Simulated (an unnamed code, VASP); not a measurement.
## Ge2P3 in VASP and in the unnamed code

```
Ge P
1.0
     3.49517    0.00000    0.00000
    -1.74758    3.02690    0.00000
     0.00000    0.00000    8.42264
Ge P
2 3
Direct
  0.33333 0.66667 0.17715
  0.66667 0.33333 0.82285
  0.00000 0.00000 0.00000
  0.33333 0.66667 0.57837
  0.66667 0.33333 0.42163
```

Alike in both runs: functional r2SCAN; k mesh 6 × 6 × 4; occupations gaussian, width 0.1 eV; no spin polarisation.

The unnamed code relaxed the structure, and its values are those at the end. VASP's run is a single point on that final structure, the one shown.

```csv
,VASP,unnamed code
version,VASP 6.6.1,unnamed code
potentials or method,"VASP PAW PBE potentials, release 64 (Ge_d, P)","scalar-relativistic, plane waves, PAW"
plane-wave cutoff (eV),520,500
valence electrons in the cell,43,43
```

VASP gave:

- gap on the k mesh at the Fermi level (eV): none
- pressure (GPa): -0.2
- rms of the force components (eV/Å): 0.030

Q: Which values does the unnamed code return?

A: gap on the k mesh at the Fermi level (eV): none; pressure (GPa): 0.0; rms of the force components (eV/Å): 0.014.

VASP's potentials were made for PBE, not for r2SCAN. A gap of «none» marks a metal or a gap that the smearing closes. The functional is the same, so the differences come from potentials, cutoffs and numerics.

Run times:

|  | VASP | unnamed code |
| --- | --- | --- |
| wall time | not given | 74 s |
| run on | 1 core | 1 thread |
| processor | Intel Xeon Platinum 8488C (Sapphire Rapids) | not recorded |
| launch command | `mpirun -np 1 vasp_std > vasp.out` | `dft run input.yaml --threads 1 --pin off --max-ram 2560MiB --backend cpu --events-out ev --progress --plain --runs-dir out` |

Each run was timed once on a host shared with other jobs, which can slow it. The unnamed code's time covers its whole relaxation, of 15 steps. The unnamed code was a development build. These times show the scale of the cost.
